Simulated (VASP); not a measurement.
# PdPt3Se8 (P2/m) in VASP: single point with PBE

Aim: the single point of PdPt3Se8 with PBE.

Everything below comes from runs of VASP 6.6.1. Logs are shortened: lines on timing, memory, paths and dates and some standing lists are left out, and cuts for length are marked.

## 1. The cell of the first run

The structure is monoclinic, space group P2/m (No. 10). Conventional cell: a = 6.267 Å, b = 7.501 Å, c = 6.497 Å, α = 90.00°, β = 90.44°, γ = 90.00°. Pd (site symmetry 2/m) has 6 Se at 2.53 Å within 3.3 Å. Pt (site symmetry 2/m) has 6 Se at 2.53 Å within 3.3 Å. Within 3.3 Å of Pt (site symmetry 2) lie 6 Se at 2.53 Å. Se (site symmetry m) has 2 Pt at 2.53 Å and 1 Pd at 2.53 Å and 3 Se at 3.39 Å within 3.4 Å. Se (site symmetry m) has 3 Pt at 2.53 Å and 3 Se at 3.39 Å within 3.4 Å. Se (site symmetry 1) has 2 Pt at 2.53 Å and 1 Pd at 2.53 Å and 3 Se at 3.39 to 3.40 Å within 3.4 Å.

## 2. Single point, PBE

Input file INCAR:

```
ALGO = Normal
EDIFF = 1E-6
ENCUT = 520
GGA = PE
ISIF = 2
ISMEAR = 0
LASPH = True
LCHARG = False
LREAL = False
LWAVE = False
NBANDS = 56
NELM = 100
PREC = Accurate
SIGMA = 0.1
```

Input file KPOINTS:

```
k-points
0
Gamma
  4 2 4
```

Input file POSCAR:

```
PdPt3Se8
1.0
    6.2670439000      0.0000000000      0.0000000000
    0.0000000000      7.5009111000      0.0000000000
   -0.0495889000      0.0000000000      6.4972512000
Pd Pt Se
1 3 8
Direct
    0.0000000000      0.0000000000      0.0000000000
    0.0000000000      0.5000000000      0.0000000000
    0.0000000000      0.2499030000      0.5000000000
    0.0000000000      0.7500970000      0.5000000000
    0.7915390000      0.0000000000      0.6647280000
    0.7912630000      0.5000000000      0.6647840000
    0.7916380000      0.2504410000      0.1655500000
    0.7916380000      0.7495590000      0.1655500000
    0.2083620000      0.2504410000      0.8344500000
    0.2083620000      0.7495590000      0.8344500000
    0.2087370000      0.5000000000      0.3352160000
    0.2084610000      0.0000000000      0.3352720000
```

Potentials or basis: VASP PAW PBE potentials, release 64 (Pd, Pt, Se).

Run with:

```console
$ cat potpaw_PBE.64/Pd/POTCAR potpaw_PBE.64/Pt/POTCAR potpaw_PBE.64/Se/POTCAR > POTCAR
$ mpirun -np 1 vasp_std > vasp.out
```

OUTCAR:

```text
EDIFF = 1E-6
   ENCUT = 520
   GGA = PE
   ISIF = 2
   ISMEAR = 0
   LASPH = True
   LREAL = False
   NELM = 100
   PREC = Accurate

 ion  position               nearest neighbor table
   1  0.000  0.000  0.000-   5 2.53  12 2.53   8 2.53   9 2.53  10 2.53   7 2.53
   2  0.000  0.500  0.000-   7 2.53   8 2.53   9 2.53  10 2.53   6 2.53  11 2.53
   3  0.000  0.250  0.500-   7 2.53   9 2.53   5 2.53  12 2.53  11 2.53   6 2.53
   4  0.000  0.750  0.500-   8 2.53  10 2.53   5 2.53  12 2.53  11 2.53   6 2.53
   5  0.792  0.000  0.665-   3 2.53   4 2.53   1 2.53
   6  0.791  0.500  0.665-   3 2.53   4 2.53   2 2.53
   7  0.792  0.250  0.166-   3 2.53   2 2.53   1 2.53
   8  0.792  0.750  0.166-   4 2.53   2 2.53   1 2.53
   9  0.208  0.250  0.834-   3 2.53   2 2.53   1 2.53
  10  0.208  0.750  0.834-   4 2.53   2 2.53   1 2.53
  11  0.209  0.500  0.335-   3 2.53   4 2.53   2 2.53
  12  0.208  0.000  0.335-   3 2.53   4 2.53   1 2.53

  LATTYP: Found a simple monoclinic cell.
 ALAT       =     6.2670439000
 B/A-ratio  =     1.1968818505
 C/A-ratio  =     1.0367631916
 COS(beta)  =    -0.0076320669

  Lattice vectors:

 A1 = (   6.2670439000,   0.0000000000,   0.0000000000)
 A2 = (   0.0000000000,   7.5009111000,   0.0000000000)
 A3 = (  -0.0495889000,   0.0000000000,   6.4972512000)

Analysis of symmetry for initial positions (statically):
=====================================================================
 Subroutine PRICEL returns:
 Original cell was already a primitive cell.

 Routine SETGRP: Setting up the symmetry group for a
 simple monoclinic supercell.

 Subroutine GETGRP returns: Found  4 space group operations
 (whereof  4 operations were pure point group operations)
 out of a pool of  4 trial point group operations.

The static configuration has the point symmetry C_2h.

Analysis of symmetry for dynamics (positions and initial velocities):
=====================================================================
 Subroutine PRICEL returns:
 Original cell was already a primitive cell.

 Routine SETGRP: Setting up the symmetry group for a
 simple monoclinic supercell.

 Subroutine GETGRP returns: Found  4 space group operations
 (whereof  4 operations were pure point group operations)
 out of a pool of  4 trial point group operations.

The dynamic configuration has the point symmetry C_2h.

 Subroutine INISYM returns: Found  4 space group operations
 (whereof  4 operations are pure point group operations),
 and found     1 'primitive' translations

----------------------------------------------------------------------------------------

                                     Primitive cell

  volume of cell :     305.4263

  direct lattice vectors                    reciprocal lattice vectors
     6.267043900  0.000000000  0.000000000     0.159564863  0.000000000  0.001217845
     0.000000000  7.500911100  0.000000000     0.000000000  0.133317138  0.000000000
    -0.049588900  0.000000000  6.497251200     0.000000000  0.000000000  0.153911242

  length of vectors
     6.267043900  7.500911100  6.497440436     0.159569510  0.133317138  0.153911242

  position of ions in fractional coordinates (direct lattice)
     0.000000000  0.000000000  0.000000000
     0.000000000  0.500000000  0.000000000
     0.000000000  0.249903000  0.500000000
     0.000000000  0.750097000  0.500000000
     0.791539000  0.000000000  0.664728000
     0.791263000  0.500000000  0.664784000
     0.791638000  0.250441000  0.165550000
     0.791638000  0.749559000  0.165550000
     0.208362000  0.250441000  0.834450000
     0.208362000  0.749559000  0.834450000
     0.208737000  0.500000000  0.335216000
     0.208461000  0.000000000  0.335272000

  ion indices of the primitive-cell ions
   primitive index   ion index
                 1           1
                 2           2
                 3           3
                 4           4
                 5           5
                 6           6
                 7           7
                 8           8
                 9           9
                10          10
                11          11
                12          12

----------------------------------------------------------------------------------------

 KPOINTS: k-points

Automatic generation of k-mesh.
 Grid dimensions read from file:
 generate k-points for:    4    2    4

 Generating k-lattice:

  Cartesian coordinates                     Fractional coordinates (reciprocal lattice)
     0.039891216  0.000000000  0.000304461     0.250000000  0.000000000  0.000000000
     0.000000000  0.066658569  0.000000000     0.000000000  0.500000000  0.000000000
     0.000000000  0.000000000  0.038477810     0.000000000  0.000000000  0.250000000

  Length of vectors
     0.039892378  0.066658569  0.038477810

  Shift w.r.t. Gamma in fractional coordinates (k-lattice)
     0.000000000  0.000000000  0.000000000

 Subroutine IBZKPT returns following result:
 ===========================================

 Found     20 irreducible k-points:

 Following reciprocal coordinates:
            Coordinates               Weight
  0.000000  0.000000  0.000000      1.000000
  0.250000  0.000000  0.000000      2.000000
  0.500000  0.000000  0.000000      1.000000
  0.000000  0.500000  0.000000      1.000000
  0.250000  0.500000  0.000000      2.000000
  0.500000  0.500000  0.000000      1.000000
[... 12 lines left out ...]
  0.250000  0.500000  0.500000      2.000000
  0.500000  0.500000  0.500000      1.000000
   k-points           NKPTS =     20   k-points in BZ     NKDIM =     20   number of bands    NBANDS=     56
   number of dos      NEDOS =    301   number of ions     NIONS =     12
   total plane-waves  NPLWV = 129024
   dimension x,y,z NGX =    48 NGY =   56 NGZ =   48
   dimension x,y,z NGXF=    96 NGYF=  112 NGZF=   96
   ions per type =               1   3   8
   NGX,Y,Z   is equivalent  to a cutoff of  12.73, 12.41, 12.28 a.u.
   NGXF,Y,Z  is equivalent  to a cutoff of  25.47, 24.82, 24.56 a.u.
 SYSTEM =  unknown system
   PREC   = accura    normal or accurate (medium, high low for compatibility)
   ISTART =      0    job   : 0-new  1-cont  2-samecut
   ICHARG =      2    charge: 1-file 2-atom 10-const
   ISPIN  =      1    spin polarized calculation?
   LNONCOLLINEAR =      F non collinear calculations
   LSORBIT =      F    spin-orbit coupling
   LASPH  =      T    aspherical Exc in radial PAW
   ENCUT  =  520.0 eV  38.22 Ry    6.18 a.u.  11.65 13.95 12.08*2*pi/ulx,y,z
   NELM   =    100;   NELMIN=  2; NELMDL= -5     # of ELM steps
   EDIFF  = 0.1E-05   stopping-criterion for ELM
   LREAL  =      F    real-space projection
   EDIFFG = 0.1E-04   stopping-criterion for IOM
   NSW    =      0    number of steps for IOM
   IBRION =     -1    ionic relax: 0-MD 1-quasi-New 2-CG
   NFREE  =      0    steps in history (QN), initial steepest desc. (CG)
   ISIF   =      2    stress and relaxation
   ISYM   =      2    0-nonsym 1-usesym 2-fastsym
   POTIM  = 0.5000    time-step for ionic-motion
   TEBEG  =    0.0;   TEEND  =   0.0 temperature during run
   PSTRESS=    0.0 pullay stress
   NELECT =      88.0000    total number of electrons
   NUPDOWN=      -1.0000    fix difference up-down
   EMIN   =  10.00;   EMAX   =-10.00  energy-range for DOS
   EFERMI =   0.00;   METHOD = LEGACY
   ISMEAR =     0;   SIGMA  =   0.10  broadening in eV -4-tet -1-fermi 0-gaus
   EFERMI_NEDOS =   21; number of points for ismear=-14 and -15
   IALGO  =     38    algorithm
   IMIX   =      4    mixing-type and parameters
     AMIX     =   0.40;   BMIX     =  1.00
     AMIX_MAG =   1.60;   BMIX_MAG =  1.00
  volume/ion in A,a.u.               =      25.45       171.76
  Fermi-wavevector in a.u.,A,eV,Ry     =   1.081269  2.043301 15.907139  1.169142
  Thomas-Fermi vector in A             =   2.217281
   LORBIT       =      0    0 simple, 1 ext, 2 COOP (PROOUT), +10 PAW based schemes
   GGA     = PE    functional components
   LHFCALC =     F    Hartree Fock is set to
   AEXX    =    0.0000 exact exchange contribution
   IVDW    =     0    specifies the selected vdW correction
   LEPSILON=     F    determine dielectric tensor
   LRPA    =     F    only Hartree local field effects (RPA)
 non-spin polarized calculation
 Gauss-broadening in eV      SIGMA  =   0.10
  energy-cutoff  :      520.00
  volume of cell :      305.43
 maximum number of plane-waves:      8252
 NGX is ok and might be reduce to    48
   NGX = 23   NGY = 27   NGZ = 25

 number of electron      87.9999994 magnetization

 Free energy of the ion-electron system (eV)
  ---------------------------------------------------
  ext. energy  EPLUGINS =         0.00000000
  ---------------------------------------------------
  free energy    TOTEN  =       -55.84626248 eV

  energy without entropy =      -55.84620352  energy(sigma->0) =      -55.84623300

 E-fermi :   3.6754     XC(G=0):  -9.2074

 val. band max:        3.4660725399   @ k =   0.0000   0.5000   0.0000
 cond. band min:       3.8943612545   @ k =  -0.2500   0.5000   0.2500
 fundamental gap:      0.4282887145
 Fermi energy:         3.6753543087

 k-point     1 :       0.0000    0.0000    0.0000
  band No.  band energies     occupation
      1     -10.8074      2.00000
      2      -9.4772      2.00000
      3      -9.4731      2.00000
      4      -9.3583      2.00000
      5      -9.2667      2.00000
      6      -9.1830      2.00000
[... 48 lines left out ...]
     55       8.5374      0.00000
     56       8.7617      0.00000

 k-point     2 :       0.2500    0.0000    0.0000
  band No.  band energies     occupation
      1     -10.7730      2.00000
      2      -9.4590      2.00000
      3      -9.4554      2.00000
      4      -9.3707      2.00000
      5      -9.2539      2.00000
      6      -9.1963      2.00000
[... 48 lines left out ...]
     55       8.6845      0.00000
     56       9.0741      0.00000

 k-point     3 :       0.5000    0.0000    0.0000
  band No.  band energies     occupation
      1     -10.7361      2.00000
      2      -9.4387      2.00000
      3      -9.4355      2.00000
      4      -9.3790      2.00000
      5      -9.2533      2.00000
      6      -9.2046      2.00000
[... 936 lines left out ...]
 k-point    19 :       0.2500    0.5000    0.5000
  band No.  band energies     occupation
      1      -9.9145      2.00000
      2      -9.8919      2.00000
      3      -9.8839      2.00000
      4      -9.7284      2.00000
      5      -9.1736      2.00000
      6      -9.1388      2.00000
[... 48 lines left out ...]
     55       8.8576      0.00000
     56       9.4253      0.00000

 k-point    20 :       0.5000    0.5000    0.5000
  band No.  band energies     occupation
      1      -9.8839      2.00000
      2      -9.8655      2.00000
      3      -9.8551      2.00000
      4      -9.6990      2.00000
      5      -9.2068      2.00000
      6      -9.1716      2.00000
[... 48 lines left out ...]
     55       8.8559      0.00000
     56       9.4920      0.00000

------------------------ aborting loop because EDIFF is reached ----------------------------------------

  FORCE on cell =-STRESS in cart. coord.  units (eV):
  Direction    XX          YY          ZZ          XY          YZ          ZX
  --------------------------------------------------------------------------------------
  -------------------------------------------------------------------------------------
  Total       -0.0741417      0.3145159     -0.1527014      0.0000000      0.0000000      0.1500515
  in kB       -0.3889256      1.6498589     -0.8010271      0.0000000      0.0000000      0.7871262
  external PRESSURE =       0.1533021 kB  Pullay stress =       0.0000000 kB

 VOLUME and BASIS-vectors are now :
 -----------------------------------------------------------------------------
  energy-cutoff  :      520.00
  volume of cell :      305.43
      direct lattice vectors                 reciprocal lattice vectors
     6.267043900  0.000000000  0.000000000     0.159564863  0.000000000  0.001217845
     0.000000000  7.500911100  0.000000000     0.000000000  0.133317138  0.000000000
    -0.049588900  0.000000000  6.497251200     0.000000000  0.000000000  0.153911242

 POSITION                                       TOTAL-FORCE (eV/Angst)
 -----------------------------------------------------------------------------------
      0.00000      0.00000      0.00000        -0.000000     -0.000000     -0.000000
      0.00000      3.75046      0.00000        -0.000000     -0.000000     -0.000000
     -0.02479      1.87450      3.24863        -0.000000     -0.008405     -0.000000
     -0.02479      5.62641      3.24863        -0.000000      0.008405     -0.000000
      4.92765      0.00000      4.31890        -0.016073     -0.000000     -0.005294
      4.92591      3.75046      4.31927        -0.014889     -0.000000     -0.004309
      4.95302      1.87854      1.07562        -0.013975      0.001481     -0.006642
      4.95302      5.62238      1.07562        -0.013975     -0.001481     -0.006642
      1.26443      1.87854      5.42163         0.013975      0.001481      0.006642
      1.26443      5.62238      5.42163         0.013975     -0.001481      0.006642
      1.29154      3.75046      2.17798         0.014889     -0.000000      0.004309
      1.28981      0.00000      2.17835         0.016073      0.000000      0.005294
 -----------------------------------------------------------------------------------
    total drift:                               -0.000000     -0.000000     -0.000000

  FREE ENERGIE OF THE ION-ELECTRON SYSTEM (eV)
  ---------------------------------------------------
  free  energy   TOTEN  =       -55.8462624847 eV

  energy  without entropy=      -55.8462035159  energy(sigma->0) =      -55.84623300
```

Run time: 5.3 min. Hardware: 1 thread of Intel Xeon (Emerald Rapids), shared host; peak memory 0.53 GiB.

Results:

```
Free energy            : -55.8463 eV
Pressure               : 0.0 GPa
Largest force          : 0.017 eV/Å
Band gap on the k mesh : 0.43 eV (least direct gap 0.64 eV)
```

Forces on the atoms (eV/Å):
```
Pd   0.000  0.000  0.000
Pt   0.000  0.000  0.000
Pt   0.000 -0.008  0.000
Pt   0.000  0.008  0.000
Se  -0.016  0.000 -0.005
Se  -0.015  0.000 -0.004
Se  -0.014  0.001 -0.007
Se  -0.014 -0.001 -0.007
Se   0.014  0.001  0.007
Se   0.014 -0.001  0.007
Se   0.015  0.000  0.004
Se   0.016  0.000  0.005
```

Levels at points of the mesh, in eV from the valence-band top:
| k point | band 41 | band 42 | band 43 | band 44 | band 45 | band 46 | band 47 | band 48 |
| --- | --- | --- | --- | --- | --- | --- | --- | --- |
| (0.00, 0.00, 0.00) | -0.64 | -0.36 | -0.35 | -0.18 | 0.61 | 0.93 | 1.30 | 1.58 |
| (0.50, 0.00, 0.00) | -1.13 | -0.98 | -0.42 | -0.40 | 1.11 | 1.42 | 1.45 | 1.83 |
| (0.00, 0.50, 0.00) | -0.87 | -0.73 | -0.08 | 0.00 | 0.71 | 0.90 | 1.09 | 1.30 |
| (0.50, 0.50, 0.00) | -0.76 | -0.64 | -0.61 | -0.44 | 0.73 | 1.10 | 1.32 | 1.39 |
| (0.00, 0.00, 0.50) | -0.90 | -0.72 | -0.58 | -0.48 | 0.96 | 1.29 | 1.41 | 1.67 |
| (0.50, 0.00, 0.50) | -0.85 | -0.81 | -0.68 | -0.67 | 0.60 | 0.92 | 1.50 | 1.83 |
| (0.00, 0.50, 0.50) | -0.61 | -0.57 | -0.45 | -0.44 | 0.83 | 1.19 | 1.26 | 1.31 |
| (0.50, 0.50, 0.50) | -0.86 | -0.79 | -0.72 | -0.70 | 0.89 | 0.98 | 1.29 | 1.33 |

Caveat: spin-orbit coupling is left out, which moves the levels of the heavy elements; this functional lacks dispersion, which binds layers or chains, so the pressure and a relaxed spacing across them are unreliable. A k mesh can miss the band edges.
